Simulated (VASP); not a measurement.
Wanted: the native input for a VASP 6.6.1 run.

* Task: single point
* Functional: PBE
* Potentials or basis: VASP PAW PBE potentials, release 64 (K_sv, Pd, Se, I)
* Cutoff: 500 eV
* k mesh: 2 × 2 × 3
* Occupations: gaussian, width 0.15 eV
* Spin: no spin polarisation
* Dipole correction: no
* Further INCAR settings: ALGO = Normal; EDIFF = 1e-06; NBANDS = 33

The structure of KPd2Se2I lies in POSCAR:

```
KPd2Se2I
1.0
    3.3167736645     -5.9592402618      0.0000000000
    3.3167736645      5.9592402618      0.0000000000
    0.0000000000      0.0000000000      3.8317519581
K Pd Se I
1 2 2 1
Direct
    0.0000000000      0.0000000000      0.0000000000
    0.6882603609      0.3117396391      0.0000000000
    0.3117396391      0.6882603609      0.0000000000
    0.5000000000      0.0000000000      0.5000000000
    0.0000000000      0.5000000000      0.5000000000
    0.5000000000      0.5000000000      0.5000000000
```

The cell was generated, and may not be a known phase.

The input as run:

INCAR

```
SYSTEM = KPd2Se2I
PREC = Accurate
ENCUT = 500
EDIFF = 1E-6
ISMEAR = 0
SIGMA = 0.15
LREAL = .FALSE.
LASPH = .TRUE.
NELM = 120
ALGO = Normal
ISIF = 2
LWAVE = .FALSE.
LCHARG = .FALSE.
GGA = PE
NBANDS = 33
GGA_COMPAT = .FALSE.
```

KPOINTS

```
Automatic mesh
0
G
  2 2 3
  0 0 0
```

Potentials or basis: VASP PAW PBE potentials, release 64 (K_sv, Pd, Se, I).

Run with:

```sh
$ cat potpaw_PBE.64/K_sv/POTCAR potpaw_PBE.64/Pd/POTCAR potpaw_PBE.64/Se/POTCAR potpaw_PBE.64/I/POTCAR > POTCAR
$ mpirun -np 1 vasp_std > vasp.out
```

Results of the run:

* Pressure: 0.0 GPa
* Largest force: 0.018 eV/Å
* Band gap on the k mesh: zero (bands 24 and 25 overlap by 0.86 eV)

Caveat: the k points lie up to 0.55 Å⁻¹ apart, too coarse for converged energies and pressures of a metal; spin-orbit coupling is left out, which moves the levels of the heavy elements.

Run time: 43 s on 1 thread of Intel Xeon 8481C, on a shared host, peak memory 0.26 GiB.
